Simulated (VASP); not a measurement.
# C (Fd-3m) in VASP: a series of runs

The runs below take C through vibrations by perturbation theory, elastic constants, with PBEsol.

Everything below comes from runs of VASP 6.6.1. Logs are shortened: lines on timing, memory, paths and dates and some standing lists are left out, and cuts for length are marked.

## 1. The cell of the first run

Symmetry: Fd-3m, No. 227, cubic system. The conventional cell has a = 3.554 Å, b = 3.554 Å, c = 3.554 Å, α = 90.00°, β = 90.00°, γ = 90.00°. Within 2.1 Å of C (site symmetry -43m) lie 4 C at 1.54 Å.

## 2. Vibrations by perturbation theory, PBEsol

INCAR

```
SYSTEM = C
  ALGO = Normal
  EDIFF = 1E-8
  ENCUT = 520
  GGA = PS
  IBRION = 8
  ISIF = 2
  ISMEAR = 0
  LASPH = .True.
  LCHARG = .False.
  LEPSILON = .True.
  LREAL = .False.
  LWAVE = .False.
  NBANDS = 11
  NELM = 80
  NSW = 1
  PREC = Accurate
  SIGMA = 0.01
```

KPOINTS

```
k-points
0
Gamma
  12 12 12
  0 0 0
```

POSCAR

```
C
1.0
    0.0000000000      1.7769046140      1.7769046140
    1.7769046140      0.0000000000      1.7769046140
    1.7769046140      1.7769046140      0.0000000000
C
2
Direct
    0.5000000000      0.5000000000      0.5000000000
    0.7500000000      0.7500000000      0.7500000000
```

Potentials or basis: VASP PAW PBE potentials, release 64 (C).

On the command line:

```sh
cat potpaw_PBE.64/C/POTCAR > POTCAR
mpirun -np 1 vasp_std > vasp.out
```

OUTCAR:

```text
SYSTEM = C
   EDIFF = 1E-8
   ENCUT = 520
   GGA = PS
   IBRION = 8
   ISIF = 2
   ISMEAR = 0
   LASPH = .True.
   LEPSILON = .True.
   LREAL = .False.
   NELM = 80
   NSW = 1
   PREC = Accurate

 ion  position               nearest neighbor table
   1  0.500  0.500  0.500-   2 1.54   2 1.54   2 1.54   2 1.54
   2  0.750  0.750  0.750-   1 1.54   1 1.54   1 1.54   1 1.54

  LATTYP: Found a face centered cubic cell.
 ALAT       =     3.5538092280

  Lattice vectors:

 A1 = (   0.0000000000,   1.7769046140,   1.7769046140)
 A2 = (   1.7769046140,   0.0000000000,   1.7769046140)
 A3 = (   1.7769046140,   1.7769046140,   0.0000000000)

Analysis of symmetry for initial positions (statically):
=====================================================================
 Subroutine PRICEL returns:
 Original cell was already a primitive cell.

 Routine SETGRP: Setting up the symmetry group for a
 face centered cubic supercell.

 Subroutine GETGRP returns: Found 48 space group operations
 (whereof 24 operations were pure point group operations)
 out of a pool of 48 trial point group operations.

The static configuration has the point symmetry T_d .
 The point group associated with its full space group is O_h .

Analysis of symmetry for dynamics (positions and initial velocities):
=====================================================================
 Subroutine PRICEL returns:
 Original cell was already a primitive cell.

 Routine SETGRP: Setting up the symmetry group for a
 face centered cubic supercell.

 Subroutine GETGRP returns: Found 48 space group operations
 (whereof 24 operations were pure point group operations)
 out of a pool of 48 trial point group operations.

The dynamic configuration has the point symmetry T_d .
 The point group associated with its full space group is O_h .

 Subroutine INISYM returns: Found 48 space group operations
 (whereof 24 operations are pure point group operations),
 and found     1 'primitive' translations

----------------------------------------------------------------------------------------
[... 565 lines left out ...]
           5.871648    -0.000000     0.000000
          -0.000000     5.871648    -0.000000
           0.000000     0.000000     5.871648
 ------------------------------------------------------

 PIEZOELECTRIC TENSOR (including local field effects)  for field in x, y, z        (e  Angst)
          XX          YY          ZZ          XY          YZ          ZX
  --------------------------------------------------------------------------------
  x    -0.00000    -0.00000    -0.00000     0.00000    -0.00000    -0.00000
  y    -0.00000     0.00000    -0.00000    -0.00000    -0.00000     0.00000
  z     0.00000     0.00000     0.00000     0.00000    -0.00000     0.00000

 PIEZOELECTRIC TENSOR (including local field effects)  for field in x, y, z        (C/m^2)
          XX          YY          ZZ          XY          YZ          ZX
  --------------------------------------------------------------------------------
  x    -0.00000    -0.00000    -0.00000     0.00000    -0.00000    -0.00000
  y    -0.00000     0.00000    -0.00000    -0.00000    -0.00000     0.00000
  z     0.00000     0.00000     0.00000     0.00000    -0.00000     0.00000

 BORN EFFECTIVE CHARGES (including local field effects) (in |e|, cummulative output)
 ---------------------------------------------------------------------------------
 ion    1
    1     0.00000     0.00000     0.00000
    2    -0.00000     0.00000    -0.00000
    3    -0.00000     0.00000    -0.00000
 ion    2
    1    -0.00000    -0.00000     0.00000
    2     0.00000    -0.00000     0.00000
    3     0.00000     0.00000     0.00000

 INTERNAL STRAIN TENSOR FOR ION    2 for displacements in x,y,z  (eV/Angst):
          X           Y           Z          XY          YZ          ZX
  --------------------------------------------------------------------------------
  x     0.00000    -0.00000     0.00000     0.00000    -4.00452     0.00000
  y    -0.00000     0.00000     0.00000     0.00000     0.00000    -4.00452
  z    -0.00000     0.00000     0.00000    -4.00452     0.00000     0.00000

 SECOND DERIVATIVES (NOT SYMMETRIZED)
 ------------------------------------
               1X          1Y          1Z          2X          2Y          2Z
  1X   -37.884116    0.000000    0.000000   37.884116    0.000000    0.000000
  1Y     0.000000  -37.884116    0.000000    0.000000   37.884116    0.000000
  1Z     0.000000    0.000000  -37.884116    0.000000    0.000000   37.884116
  2X    37.884116    0.000000    0.000000  -37.884116    0.000000    0.000000
  2Y     0.000000   37.884116    0.000000    0.000000  -37.884116    0.000000
  2Z     0.000000    0.000000   37.884116    0.000000    0.000000  -37.884116

 Eigenvectors and eigenvalues of the dynamical matrix
 ----------------------------------------------------

   1 f  =   39.264920 THz   246.708770 2PiTHz 1309.736758 cm-1   162.386589 meV
             X         Y         Z           dx          dy          dz
      1.776905  1.776905  1.776905     0.000000   -0.707107    0.000000
      2.665357  2.665357  2.665357     0.000000    0.707107    0.000000
[... 21 lines left out ...]
   6 f  =    0.000000 THz     0.000000 2PiTHz    0.000000 cm-1     0.000000 meV
             X         Y         Z           dx          dy          dz
      1.776905  1.776905  1.776905     0.000000    0.000000    0.707107
      2.665357  2.665357  2.665357     0.000000    0.000000    0.707107

--------------------------------------------------------------------------------------------------------

 MACROSCOPIC STATIC DIELECTRIC TENSOR IONIC CONTRIBUTION
 ------------------------------------------------------
           0.000000     0.000000    -0.000000
           0.000000     0.000000     0.000000
          -0.000000     0.000000     0.000000
 ------------------------------------------------------

 ELASTIC MODULI CONTR FROM IONIC RELAXATION (kBar)
 Direction    XX          YY          ZZ          XY          YZ          ZX
 --------------------------------------------------------------------------------
 XX          -0.0000      0.0000     -0.0000     -0.0000      0.0000     -0.0000
 YY           0.0000     -0.0000     -0.0000      0.0000     -0.0000      0.0000
 ZZ          -0.0000     -0.0000     -0.0000      0.0000      0.0000      0.0000
 XY          -0.0000      0.0000      0.0000    -60.4410      0.0000      0.0000
 YZ           0.0000     -0.0000      0.0000      0.0000    -60.4410      0.0000
 ZX          -0.0000      0.0000      0.0000      0.0000      0.0000    -60.4410
 --------------------------------------------------------------------------------

 PIEZOELECTRIC TENSOR IONIC CONTR  for field in x, y, z        (C/m^2)
          XX          YY          ZZ          XY          YZ          ZX
  --------------------------------------------------------------------------------
  x    -0.00000     0.00000    -0.00000     0.00000     0.00000     0.00000
  y     0.00000    -0.00000    -0.00000    -0.00000    -0.00000     0.00000
  z    -0.00000     0.00000     0.00000    -0.00000    -0.00000     0.00000
```

OSZICAR:

```text
N       E                     dE             d eps       ncg     rms          rms(c)
DAV:   1     0.792496222888E+00    0.79250E+00   -0.47643E+03  1643   0.700E+02
DAV:   2    -0.195633270765E+02   -0.20356E+02   -0.19725E+02  2109   0.131E+02
DAV:   3    -0.199336142949E+02   -0.37029E+00   -0.36940E+00  1845   0.134E+01
DAV:   4    -0.199342438747E+02   -0.62958E-03   -0.62956E-03  1709   0.681E-01
[... 118 lines left out ...]
RMM:   6    -0.111592583437E+00    0.40150E-05   -0.21245E-06 10121   0.598E-04    0.484E-04
RMM:   7    -0.111589530378E+00    0.30531E-05   -0.82712E-07 10316   0.331E-04    0.655E-05
RMM:   8    -0.111589245520E+00    0.28486E-06    0.37325E-08 10377   0.440E-05    0.733E-06
RMM:   9    -0.111589197380E+00    0.48140E-07    0.46019E-08 10703   0.903E-06    0.207E-06
RMM:  10    -0.111589199117E+00   -0.17366E-08    0.28877E-08  9000   0.468E-06    0.189E-07
 Linear response finished
```

It took 93 s on 1 thread of Intel Xeon Platinum 8488C (Sapphire Rapids), shared host; peak memory 0.18 GiB.

Results:

```
Electronic dielectric tensor (diagonal) : 5.87
Born charges (mean of the diagonal)     : C +0.00 e
Highest phonon frequency at Γ           : 1310 cm⁻¹
```

Phonon frequencies in cm⁻¹ (negative: imaginary):
| q point | frequencies |
| --- | --- |
| (0.000, 0.000, 0.000) | 0 0 0 1310 1310 1310 |

Electronic dielectric tensor:
```
5.87 0.00 0.00
0.00 5.87 0.00
0.00 0.00 5.87
```

Born effective charge tensors (e):
atom 1, C
```
0.00 0.00 0.00
0.00 0.00 0.00
0.00 0.00 0.00
```
atom 2, C
```
0.00 0.00 0.00
0.00 0.00 0.00
0.00 0.00 0.00
```

Caveat: the cell wasn't relaxed at this level first, which shifts response properties; the PAW data sets were made with another functional, which shifts forces and pressure a little.

## 3. Vibrations by perturbation theory, PBEsol (phonons at volume x 1.02)

INCAR

```
ALGO     = Normal         # electronic algorithm
EDIFF    = 1E-8           # SCF threshold, eV
ENCUT    = 520            # plane-wave cutoff, eV
GGA      = PS             # functional
IBRION   = 8              # ionic algorithm
ISIF     = 2              # what is computed and relaxed
ISMEAR   = 0              # smearing method
LASPH    = T              # aspherical terms in the spheres
LCHARG   = F              # write CHGCAR
LEPSILON = T              # dielectric tensor by DFPT
LREAL    = F              # projectors in reciprocal space
LWAVE    = F              # write WAVECAR
NBANDS   = 11             # bands
NELM     = 80             # most SCF steps
NSW      = 1              # ionic steps
PREC     = Accurate       # precision mode
SIGMA    = 0.01           # smearing width, eV
```

KPOINTS

```
k-points
0
Gamma
  12 12 12
```

POSCAR

```
C
1.0
    0.0000000000      1.7886725372      1.7886725372
    1.7886725372      0.0000000000      1.7886725372
    1.7886725372      1.7886725372      0.0000000000
C
2
Direct
    0.5000000000      0.5000000000      0.5000000000
    0.7500000000      0.7500000000      0.7500000000
```

Potentials or basis: VASP PAW PBE potentials, release 64 (C).

On the command line:

```sh
cat potpaw_PBE.64/C/POTCAR > POTCAR
mpirun -np 1 vasp_std > vasp.out
```

OUTCAR:

```text
EDIFF = 1E-8
   ENCUT = 520
   GGA = PS
   IBRION = 8
   ISIF = 2
   ISMEAR = 0
   LASPH = T
   LEPSILON = T
   LREAL = F
   NELM = 80
   NSW = 1
   PREC = Accurate

 ion  position               nearest neighbor table
   1  0.500  0.500  0.500-   2 1.55   2 1.55   2 1.55   2 1.55
   2  0.750  0.750  0.750-   1 1.55   1 1.55   1 1.55   1 1.55

  LATTYP: Found a face centered cubic cell.
 ALAT       =     3.5773450744

[... 658 lines left out ...]
      1.788673  1.788673  1.788673     0.000000   -0.707107    0.000000
      2.683009  2.683009  2.683009     0.000000    0.707107    0.000000
[... 21 lines left out ...]
   6 f  =    0.000000 THz     0.000000 2PiTHz    0.000000 cm-1     0.000000 meV
             X         Y         Z           dx          dy          dz
      1.788673  1.788673  1.788673     0.000000    0.000000    0.707107
      2.683009  2.683009  2.683009     0.000000    0.000000    0.707107

--------------------------------------------------------------------------------------------------------

 MACROSCOPIC STATIC DIELECTRIC TENSOR IONIC CONTRIBUTION
 ------------------------------------------------------
           0.000000    -0.000000     0.000000
          -0.000000     0.000000     0.000000
           0.000000     0.000000     0.000000
 ------------------------------------------------------

 ELASTIC MODULI CONTR FROM IONIC RELAXATION (kBar)
 Direction    XX          YY          ZZ          XY          YZ          ZX
 --------------------------------------------------------------------------------
 XX          -0.0000     -0.0000     -0.0000     -0.0000     -0.0000      0.0000
 YY          -0.0000     -0.0000     -0.0000     -0.0000     -0.0000     -0.0000
 ZZ          -0.0000     -0.0000     -0.0000     -0.0000     -0.0000      0.0000
 XY          -0.0000     -0.0000     -0.0000    -32.7031      0.0000      0.0000
 YZ          -0.0000     -0.0000     -0.0000      0.0000    -32.7031      0.0000
 ZX           0.0000     -0.0000      0.0000      0.0000      0.0000    -32.7031
 --------------------------------------------------------------------------------

 PIEZOELECTRIC TENSOR IONIC CONTR  for field in x, y, z        (C/m^2)
          XX          YY          ZZ          XY          YZ          ZX
  --------------------------------------------------------------------------------
  x    -0.00000    -0.00000    -0.00000     0.00000    -0.00000     0.00000
  y     0.00000    -0.00000     0.00000     0.00000     0.00000    -0.00000
  z     0.00000     0.00000     0.00000     0.00000     0.00000     0.00000
```

Run time: 1.7 min. Hardware: 1 thread of Intel Xeon Platinum 8488C (Sapphire Rapids), shared host; peak memory 0.19 GiB.

What came out:

* Electronic dielectric tensor (diagonal): 5.90
* Born charges (mean of the diagonal): C +0.00 e
* Highest phonon frequency at Γ: 1284 cm⁻¹

Phonon frequencies in cm⁻¹ (negative: imaginary):
```csv
q point,frequencies
"(0.000, 0.000, 0.000)",0 0 0 1284 1284 1284
```

Electronic dielectric tensor:
```
5.90 0.00 0.00
0.00 5.90 0.00
0.00 0.00 5.90
```

Born effective charge tensors (e):
atom 1, C
```
0.00 0.00 0.00
0.00 0.00 0.00
0.00 0.00 0.00
```
atom 2, C
```
0.00 0.00 0.00
0.00 0.00 0.00
0.00 0.00 0.00
```

Caveat: the cell differs from its parent crystal (phonons at volume x 1.02); the cell wasn't relaxed at this level first, which shifts response properties; the PAW data sets were made with another functional, which shifts forces and pressure a little.

## 4. Elastic constants, PBEsol

This run uses another cell than the first one, of 5.36 Å³/atom, 0.956 times its volume.

INCAR

```
PREC = Accurate
ENCUT = 600
EDIFF = 1E-8
ISMEAR = 0
SIGMA = 0.01
LREAL = False
LASPH = True
NELM = 80
ALGO = Normal
ISIF = 3
LWAVE = False
LCHARG = True
GGA = PS
IBRION = 6
NFREE = 2
POTIM = 0.015
NSW = 1
```

KPOINTS

```
regular mesh
0
Gamma
  12 12 12
```

POSCAR

```
C
1.0
    0.0000000000      1.7504341278      1.7504341278
    1.7504341278      0.0000000000      1.7504341278
    1.7504341278      1.7504341278      0.0000000000
C
2
Direct
    0.5000000000      0.5000000000      0.5000000000
    0.7500000000      0.7500000000      0.7500000000
```

On the command line:

```sh
cat potpaw_PBE.64/C/POTCAR > POTCAR
mpirun -np 1 vasp_std > vasp.out
```

It took 2.9 min on 1 thread of Intel Xeon Platinum 8488C (Sapphire Rapids), shared host; peak memory 0.19 GiB.

It converged, with:

| Quantity | Value |
| --- | --- |
| Elastic constants C11, C12, C44 | 1178, 205, 634 GPa |
| Voigt bulk modulus | 530 GPa |
| Highest phonon frequency at Γ | 1370 cm⁻¹ |

Phonon frequencies in cm⁻¹ (negative: imaginary):
```tsv
q point	frequencies
(0.000, 0.000, 0.000)	0 0 0 1370 1370 1370
```

Elastic tensor in Voigt notation (GPa, in the Cartesian axes of the cell as first typed):
```
1178  205  205    0    0    0
 205 1178  205    0    0    0
 205  205 1178    0    0    0
   0    0    0  634    0    0
   0    0    0    0  634    0
   0    0    0    0    0  634
```

Clamped-ion elastic tensor (GPa):
```
1178  205  205    0    0    0
 205 1178  205    0    0    0
 205  205 1178    0    0    0
   0    0    0  650    0    0
   0    0    0    0  650    0
   0    0    0    0    0  650
```

Pressure term: the cell is under a pressure of 22.6 GPa, the mean of the first three numbers on OUTCAR's first "in kB" line. By the convention of its IBRION = 6 tables, VASP leaves the pressure out of the nine constants of the upper-left block (C11, C12, …, C33). The slopes of stress against strain, which give the moduli and decide stability, include it. So 22.6 GPa was added to those nine, and the others, such as C44, are unchanged. That makes C11 1178 GPa in place of 1156, and the Voigt bulk modulus 530 GPa in place of 507.

Caveat: the cell is under stress, which shifts elastic constants; the PAW data sets were made with another functional, which shifts forces and pressure a little.
